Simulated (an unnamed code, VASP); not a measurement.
# C in VASP and in the unnamed code

```
C
1.0
     6.62708    0.00000    0.00000
    -3.31354    5.73922    0.00000
     0.00000    0.00000    1.26511
C
3
Direct
  0.00000 0.00000 0.00000
  0.33333 0.66667 0.50000
  0.66667 0.33333 0.50000
```

Alike in both runs: task relaxation of cell and atoms; functional r2SCAN; k mesh 3 × 3 × 12; occupations gaussian, width 0.1 eV; no spin polarisation.

```csv
,VASP,unnamed code
version,VASP 6.6.1,unnamed code
potentials or method,"VASP PAW PBE potentials, release 64 (C), cutoff 600 eV","scalar-relativistic, plane waves, PAW"
valence electrons in the cell,12,12
```

|  | VASP | unnamed code | unnamed code less VASP |
| --- | --- | --- | --- |
| gap on the k mesh at the Fermi level, each at its own relaxed structure (eV) | none | none | - |
| relaxed volume (Å³/atom) | 11.61 | 11.69 | +0.084 |
| relaxed cell length with the largest relative difference (Å) | 5.608 | 5.628 | +0.0201 |

VASP's potentials were made for PBE, not for r2SCAN. A gap of «none» marks a metal or a gap that the smearing closes.

The k mesh is coarse, so the values compare programs but aren't converged. Noted on VASP's run: the volume moved by over 15 %.
